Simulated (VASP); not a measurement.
# Nb (Im-3m) in VASP: further runs, part 2 of 2

VASP 6.6.1.

**3. Single point, revPBE**

INCAR

```
ALGO = Normal
EDIFF = 1E-6
ENCUT = 500
GGA = RE
GGA_COMPAT = F
ISIF = 2
ISMEAR = -1
LASPH = T
LCHARG = T
LELF = T
LREAL = F
LVHAR = T
LWAVE = F
NBANDS = 12
NELM = 120
PREC = Accurate
SIGMA = 0.05
```

KPOINTS

```
k-points
0
Gamma
  6 6 6
```

POSCAR

```
Nb
1.0
   -1.6639500000      1.6639500000      1.6639500000
    1.6639500000     -1.6639500000      1.6639500000
    1.6639500000      1.6639500000     -1.6639500000
Nb
1
Direct
    0.0000000000      0.0000000000      0.0000000000
```

Potentials or basis: VASP PAW PBE potentials, release 64 (Nb_sv).

The run is started by

```console
cat potpaw_PBE.64/Nb_sv/POTCAR > POTCAR
mpirun -np 1 vasp_std > vasp.out
```

OUTCAR:

```text
EDIFF = 1E-6
   ENCUT = 500
   GGA = RE
   ISIF = 2
   ISMEAR = -1
   LASPH = T
   LREAL = F
   NELM = 120
   PREC = Accurate

 ion  position               nearest neighbor table
   1  0.000  0.000  0.000-

  LATTYP: Found a body centered cubic cell.
 ALAT       =     3.3279000000

  Lattice vectors:

 A1 = (  -1.6639500000,   1.6639500000,   1.6639500000)
 A2 = (   1.6639500000,  -1.6639500000,   1.6639500000)
 A3 = (   1.6639500000,   1.6639500000,  -1.6639500000)

Analysis of symmetry for initial positions (statically):
=====================================================================
 Subroutine PRICEL returns:
 Original cell was already a primitive cell.

 Routine SETGRP: Setting up the symmetry group for a
 body centered cubic supercell.

 Subroutine GETGRP returns: Found 48 space group operations
 (whereof 48 operations were pure point group operations)
 out of a pool of 48 trial point group operations.

The static configuration has the point symmetry O_h .

Analysis of symmetry for dynamics (positions and initial velocities):
[... 154 lines left out ...]

 k-point     1 :       0.0000    0.0000    0.0000
  band No.  band energies     occupation
      1     -43.3979      2.00000
      2     -18.7507      2.00000
      3     -18.7507      2.00000
      4     -18.7507      2.00000
      5       5.0331      2.00000
      6      11.3466      0.00322
      7      11.3466      0.00322
      8      11.3466      0.00322
      9      14.1822      0.00000
     10      14.1822      0.00000
     11      25.0660      0.00000
     12      25.0660      0.00000
[... 211 lines left out ...]
 k-point    16 :       0.5000    0.5000    0.5000
  band No.  band energies     occupation
      1     -43.0157      2.00000
      2     -19.6194      2.00000
      3     -19.6194      2.00000
      4     -19.6194      2.00000
      5       7.3576      2.00000
      6       7.3576      2.00000
      7      16.4282      0.00000
      8      16.4282      0.00000
      9      16.4282      0.00000
     10      19.8230      0.00000
     11      19.8230      0.00000
     12      19.8230      0.00000

------------------------ aborting loop because EDIFF is reached ----------------------------------------

  FORCE on cell =-STRESS in cart. coord.  units (eV):
  Direction    XX          YY          ZZ          XY          YZ          ZX
  --------------------------------------------------------------------------------------
  -------------------------------------------------------------------------------------
  Total       -0.4114919     -0.4114919     -0.4114919      0.0000000      0.0000000     -0.0000000
  in kB      -35.7759426    -35.7759426    -35.7759426      0.0000000      0.0000000     -0.0000000
  external PRESSURE =     -35.7759426 kB  Pullay stress =       0.0000000 kB

 VOLUME and BASIS-vectors are now :
 -----------------------------------------------------------------------------
  energy-cutoff  :      500.00
  volume of cell :       18.43
      direct lattice vectors                 reciprocal lattice vectors
    -1.663950000  1.663950000  1.663950000     0.000000000  0.300489798  0.300489798
     1.663950000 -1.663950000  1.663950000     0.300489798  0.000000000  0.300489798
     1.663950000  1.663950000 -1.663950000     0.300489798  0.300489798  0.000000000

 POSITION                                       TOTAL-FORCE (eV/Angst)
 -----------------------------------------------------------------------------------
      0.00000      0.00000      0.00000        -0.000000     -0.000000     -0.000000
 -----------------------------------------------------------------------------------
    total drift:                                0.000000      0.000000     -0.000000

  FREE ENERGIE OF THE ION-ELECTRON SYSTEM (eV)
  ---------------------------------------------------
  free  energy   TOTEN  =        -9.7926659151 eV

  energy  without entropy=       -9.7846562508  energy(sigma->0) =       -9.78866108
```

Run time: 6.2 s. Hardware: 1 thread of Intel Xeon 8259CL, shared host; peak memory 0.13 GiB.

What came out:

| Property | Result |
| --- | --- |
| Free energy | -9.7927 eV |
| Pressure | -3.6 GPa |
| Band gap on the k mesh | zero (an odd number of electrons rules out a gap without spin polarisation) |

Caveat: the k points lie up to 0.45 Å⁻¹ apart, too coarse for converged energies and pressures of a metal; the PAW data sets were made with another functional, which shifts forces and pressure a little.

**4. Single point, r2SCAN**

POSCAR is that of step 3.

INCAR.step1

```
SYSTEM = Nb
  PREC = Accurate
  ENCUT = 550
  ISMEAR = -1
  SIGMA = 0.05
  LREAL = .False.
  LASPH = .True.
  NELM = 120
  NBANDS = 12
  GGA = PE
  ALGO = Normal
  EDIFF = 1E-5
  LWAVE = .True.
  LCHARG = .False.
  GGA_COMPAT = .False.
```

INCAR.step2

```
SYSTEM = Nb
  PREC = Accurate
  ENCUT = 550
  EDIFF = 1E-6
  ISMEAR = -1
  SIGMA = 0.05
  LREAL = .False.
  LASPH = .True.
  NELM = 120
  ALGO = Normal
  ISIF = 2
  LWAVE = .False.
  LCHARG = .True.
  METAGGA = R2SCAN
  LMIXTAU = .True.
  LELF = .True.
  LVHAR = .True.
  NBANDS = 12
  ISTART = 1
  GGA_COMPAT = .False.
```

KPOINTS

```
regular mesh
0
Gamma
  6 6 6
  0 0 0
```

The run is started by

```console
cat potpaw_PBE.64/Nb_sv/POTCAR > POTCAR
cp INCAR.step1 INCAR
mpirun -np 1 vasp_std > vasp.out
cp INCAR.step2 INCAR
mpirun -np 1 vasp_std > vasp.out
```

Run time: 19 s. Hardware: 1 thread of Intel Xeon 8259CL, shared host; peak memory 0.14 GiB.

It converged, with:

```yaml
Free_energy: -24.8111 eV
Pressure: -6.8 GPa
Band_gap_on_the_k_mesh: zero (an odd number of electrons rules out a gap without spin polarisation)
```

Levels at points of the mesh, in eV from the Fermi level:
| k point | band 3 | band 4 | band 5 | band 6 | band 7 | band 8 | band 9 | band 10 |
| --- | --- | --- | --- | --- | --- | --- | --- | --- |
| (0.00, 0.00, 0.00) | -30.78 | -30.78 | -6.34 | 0.38 | 0.38 | 0.38 | 3.47 | 3.47 |
| (0.50, 0.00, 0.00) | -31.21 | -30.79 | -3.88 | -1.72 | 2.05 | 3.46 | 4.18 | 6.44 |
| (0.50, 0.50, 0.50) | -31.71 | -31.71 | -3.81 | -3.81 | 5.67 | 5.67 | 5.67 | 9.23 |

Caveat: the k points lie up to 0.45 Å⁻¹ apart, too coarse for converged energies and pressures of a metal; the PAW data sets were made with another functional, which shifts forces and pressure a little.

**5. Single point, PBE**

INCAR

```
SYSTEM = Nb
ALGO     = Normal         ! electronic algorithm
EDIFF    = 1E-6           ! SCF threshold, eV
ENCUT    = 500            ! plane-wave cutoff, eV
GGA      = PE             ! functional
GGA_COMPAT= .FALSE.      
ISIF     = 2              ! what is computed and relaxed
ISMEAR   = -1             ! smearing method
LASPH    = .TRUE.         ! aspherical terms in the spheres
LCHARG   = .FALSE.        ! write CHGCAR
LREAL    = .FALSE.        ! projectors in reciprocal space
LWAVE    = .FALSE.        ! write WAVECAR
NBANDS   = 12             ! bands
NELM     = 120            ! most SCF steps
PREC     = Accurate       ! precision mode
SIGMA    = 0.05           ! smearing width, eV
```

KPOINTS

```
k-points
0
G
  9 9 9
  0 0 0
```

POSCAR is that of step 4.

The run is started by

```console
cat potpaw_PBE.64/Nb_sv/POTCAR > POTCAR
mpirun -np 1 vasp_std > vasp.out
```

Wall time 7.7 s (1 thread of Intel Xeon 8259CL, shared host); peak memory 0.14 GiB.

Results (log left out):

```
Free energy            : -10.2281 eV
Pressure               : -3.3 GPa
Band gap on the k mesh : zero (an odd number of electrons rules out a gap without spin polarisation)
```

Levels at points of the mesh, in eV from the Fermi level:
```csv
k point,band 4,band 5,band 6,band 7,band 8,band 9
"(0.00, 0.00, 0.00)",-29.74,-5.90,0.37,0.37,0.37,3.21
```

Caveat: the cell stands under tension.

**6. The runs side by side**

| level | k mesh | cutoff (eV) | gap on the mesh (eV) | pressure (GPa) |
| --- | --- | --- | --- | --- |
| RPBE | 6 × 6 × 6 | 500 | none | -2.8 |
| revPBE | 6 × 6 × 6 | 500 | none | -3.6 |
| r2SCAN | 6 × 6 × 6 | 550 | none | -6.8 |
| PBE | 9 × 9 × 9 | 500 | none | -3.3 |

Alike in all rows: task single point; potentials or basis VASP PAW PBE potentials, release 64 (Nb_sv); no spin polarisation; cell as given; smearing fermi-dirac 0.05 eV.

Caveats: some runs use coarse meshes; the PAW data sets were made with another functional, which shifts forces and pressure a little (at least some runs); the cell stands under tension (at least some runs).

Absolute energies hang on the potentials; compare differences alone.
